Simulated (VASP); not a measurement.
Crystal: Ta.

```
Ta
1.0
    -1.65128    1.65128    1.65128
     1.65128   -1.65128    1.65128
     1.65128    1.65128   -1.65128
Ta
1
Direct
  0.00000 0.00000 0.00000
```

Base run:

| Property | Result |
| --- | --- |
| Program | VASP 6.6.1 |
| Functional | PBE |
| Potentials or basis | VASP PAW PBE potentials, release 64 (Ta_pv) |
| Cutoff | 500 eV |
| k mesh | 24 × 24 × 24 |
| Occupations | gaussian, width 0.1 eV |
| Spin | no spin polarisation |

Its results: band gap on the k mesh zero (an odd number of electrons rules out a gap without spin polarisation); pressure 3.1 GPa.

The run is repeated on the same cell with these changes: k mesh from 24 × 24 × 24 to 12 × 12 × 12. What comes out?

Band gap on the k mesh zero (an odd number of electrons rules out a gap without spin polarisation); pressure 2.3 GPa.

Caveats: spin-orbit coupling is left out, which moves the levels of the heavy elements; the cell stands under pressure (at least some runs).

Timing: of two timed runs behind this (PBE single point), the shorter took 9.4 s of wall time and the longer 32 s, on one MPI rank of Intel Xeon 8481C. Launch command: `mpirun -np 1 vasp_std > vasp.out`. The hosts were shared with other jobs, which can slow a run.
